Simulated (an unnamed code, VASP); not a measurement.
## Two plane-wave programs on P

```
CELL_PARAMETERS angstrom
1.63668 -5.42836 0.00000
1.63668 5.42836 0.00000
0.00000 0.00000 4.51314
ATOMIC_POSITIONS crystal
P 0.90414 0.09586 0.58882
P 0.09586 0.90414 0.41118
P 0.59586 0.40414 0.08882
P 0.40414 0.59586 0.91118
```

Alike in both runs: task single point; functional r2SCAN; k mesh 8 × 8 × 6; occupations fermi-dirac, width 0.05 eV; no spin polarisation.

|  | VASP | unnamed code |
| --- | --- | --- |
| version | VASP 6.6.1 | unnamed code |
| potentials or method | VASP PAW PBE potentials, release 64 (P) | unnamed-code PAW |
| plane-wave cutoff (eV) | 520 | 500 |
| valence electrons in the cell | 20 | 20 |

The unnamed code gave:

| Quantity | Value |
| --- | --- |
| gap on the k mesh at the Fermi level (eV) | 0.20 |
| least direct gap on the mesh (eV) | 0.20 |
| pressure (GPa) | 2.3 |
| traceless stress, the component that is largest in VASP (GPa) | 0.43 |
| rms of the force components (eV/Å) | 0.152 |

**Question.** Which values does VASP return?

**Answer.** gap on the k mesh at the Fermi level (eV): 0.22; least direct gap on the mesh (eV): 0.22; pressure (GPa): 1.7; traceless stress, the component that is largest in VASP (GPa): 0.37; rms of the force components (eV/Å): 0.092.

VASP's potentials were made for PBE, not for r2SCAN. Atom by atom the forces differ by 0.061 eV/Å (rms over components). The functional is the same, so the differences come from potentials, cutoffs and numerics.

How long it took:

- unnamed code: 8.2 s of wall time on 2 threads of an Arm Neoverse V1, started by `dft run input.yaml --threads 2 --pin off --max-ram 5632MiB --backend cpu --events-out ev --progress --plain --runs-dir out`.

Each run was timed once on a shared host, so it is rough. A run may also have computed things that aren't shown. The unnamed code was a development build. These times show the scale of the cost.
